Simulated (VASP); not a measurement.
Runs of VASP 6.6.1 on Al3Co2Ru. The structure is that of space group P-3m1 (No. 164), or close to it. The cells are those of the table. 

```csv
task,cell,cutoff (eV),gap on the mesh (eV),pressure (GPa),largest force (eV/Å)
single point,"a = 3.937, b = 3.937, c = 4.840 Å, angles 90.0, 90.0, 120.0°, 6 atoms",520,none,(a),0.01
relaxation of cell and atoms,"relaxed from a = 4.107, b = 4.107, c = 5.056 Å, angles 90.0, 90.0, 120.0°, 6 atoms",600,none,-0.1,0.01
single point,"a = 4.068, b = 4.068, c = 4.996 Å, angles 90.0, 90.0, 120.0°, 6 atoms",520,none,6.0,0.01
single point,"a = 4.110, b = 4.110, c = 5.046 Å, angles 90.0, 90.0, 120.0°, 6 atoms",520,none,0.0,0.01
single point,"a = 3.982, b = 3.982, c = 4.893 Å, angles 90.0, 90.0, 120.0°, 6 atoms",520,none,21.4,0.01
```

Alike in all rows: level PBE; potentials or basis VASP PAW PBE potentials, release 64 (Al, Co, Ru_pv); no spin polarisation; k mesh 12 × 12 × 8; smearing gaussian 0.1 eV.

Q: Estimate the missing entries.

A: (a) 31.6.

Caveats: the run has no spin polarisation; the cell stands under pressure (at least some runs).

A k mesh can miss the band edges, and the runs leave out spin-orbit coupling on Ru.

A gap of «none» marks levels without a gap at the run's occupations.

Wall times with 6 atoms in the input: PBE single point (4 runs), 8.8 to 10 min each on one MPI rank of AMD EPYC 7R43 (Zen 3); PBE cell relaxation, 14 min on one MPI rank of Intel Xeon Platinum 8559C (Emerald Rapids). Launch command: `mpirun -np 1 vasp_std > vasp.out`. Each time covers all that its run computed. The hosts were shared with other jobs.
